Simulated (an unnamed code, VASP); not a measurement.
# Hf2Al3N5 in VASP and in the unnamed code

```
Hf Al N
1.0
    -1.54003    1.54003   10.87675
     1.54003   -1.54003   10.87675
     1.54003    1.54003  -10.87675
Hf Al N
2 3 5
Direct
  0.89793 0.89793 0.00000
  0.10207 0.10207 0.00000
  0.29533 0.29533 0.00000
  0.70467 0.70467 0.00000
  0.50000 0.50000 0.00000
  0.79435 0.79435 0.00000
  0.20565 0.20565 0.00000
  0.60763 0.60763 0.00000
  0.00000 0.00000 0.00000
  0.39237 0.39237 0.00000
```

Alike in both runs: functional PBE; k mesh 8 × 8 × 8; occupations gaussian, width 0.1 eV; no spin polarisation.

The unnamed code relaxed the structure, and its values are those at the end. VASP's run is a single point on that final structure, the one shown.

```csv
,VASP,unnamed code
version,VASP 6.6.1,unnamed code
potentials or method,"VASP PAW PBE potentials, release 64 (Hf_pv, Al, N)","scalar-relativistic, plane waves, PAW"
plane-wave cutoff (eV),520,420
valence electrons in the cell,54,86
```

The unnamed code gave:

```
gap on the k mesh at the Fermi level (eV) : none
pressure (GPa)                            : -0.4
rms of the force components (eV/Å)        : 0.003
```

What did VASP give for the same quantities?

gap on the k mesh at the Fermi level (eV): none; pressure (GPa): -1.6; rms of the force components (eV/Å): 0.021.

A gap of «none» marks a metal or a gap that the smearing closes. VASP's potentials hold 54 valence electrons a cell and the unnamed code's 86, so a difference there can come from the potentials and not from the codes.

The k mesh is coarse, so the values compare programs but aren't converged. Neither program's run includes spin-orbit coupling.

Time and hardware:

|  | VASP | unnamed code |
| --- | --- | --- |
| wall time | not given | 125 s |
| run on | 1 core | 4 threads |
| processor | AMD EPYC 7R43 (Zen 3) | Intel Xeon at 2.5 GHz (Skylake/Cascade Lake) |
| launch command | `mpirun -np 1 vasp_std > vasp.out` | `dft run input.yaml --threads 4 --pin off --max-ram 8192MiB --backend cpu --events-out ev --progress --plain --runs-dir out` |

Each run was timed once on a host shared with other jobs, which can slow it. The unnamed code's time covers its whole relaxation, of 8 steps. The unnamed code was a development build. These times show the scale of the cost.
